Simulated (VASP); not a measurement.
Crystal: BP2.

```
B P
1.0
     3.72410    0.00000    0.00000
     0.00000    3.72410    0.00000
     0.00000    0.00000    4.14926
B P
1 2
Direct
  0.00000 0.00000 0.00000
  0.50000 0.00000 0.50000
  0.00000 0.50000 0.50000
```

The cell was generated, and may not be a known phase.

| Quantity | Value |
| --- | --- |
| Program | VASP 6.6.1 |
| Task | relaxation of cell and atoms |
| Functional | PBE |
| Potentials or basis | VASP PAW PBE potentials, release 64 (B, P) |
| Cutoff | 500 eV |
| k mesh | 5 × 5 × 5 |
| Occupations | gaussian, width 0.2 eV |
| Spin | no spin polarisation |

At the start: pressure -16.0 GPa; volume 19.18 Å³/atom.

Task: How do energy, volume and symmetry change on relaxing?

Result: Over 10 steps the energy falls by 713.2 meV/atom and the volume is 11.98 Å³/atom (-37.5 %); space group P4/mmm (No. 123, to 0.1 Å) before and after.

The path:
| step | energy change (eV) | largest force (eV/Å) | pressure (GPa) | volume (Å³) |
| --- | --- | --- | --- | --- |
| 1 | 0.0000 | 0.0000 | -16.03 | 57.55 |
| 2 | -1.3544 | 0.0000 | -9.04 | 42.97 |
| 3 | -1.5947 | 0.0000 | 0.39 | 37.83 |
| 4 | -1.6031 | 0.0000 | 3.81 | 36.70 |
| 5 | -2.0385 | 0.0000 | 11.16 | 33.04 |
| 6 | -2.0391 | 0.0000 | 10.83 | 33.13 |
| 7 | -2.0939 | 0.0000 | -4.47 | 37.10 |
| 8 | -2.1354 | 0.0000 | 0.83 | 35.50 |
| 9 | -2.1354 | 0.0000 | 1.01 | 35.45 |
| 10 | -2.1397 | 0.0000 | 0.00 | 35.94 |

Final structure:
```
B P
1.0
     3.44113    0.00000    0.00000
     0.00000    3.44113    0.00000
     0.00000    0.00000    3.03531
B P
1 2
Direct
  0.00000 0.00000 0.00000
  0.50000 0.00000 0.50000
  0.00000 0.50000 0.50000
```

Caveat: the volume moved by over 15 % at a fixed basis, so the end points are rough; an odd number of electrons without spin polarisation forces a metal; a magnetic or distorted state may lie lower.

The PBE cell relaxation behind this (3 atoms in its input) took 98 s of wall time on one MPI rank of Intel Xeon 8481C. The command was `mpirun -np 1 vasp_std > vasp.out`. The host was shared, so the time is rough.
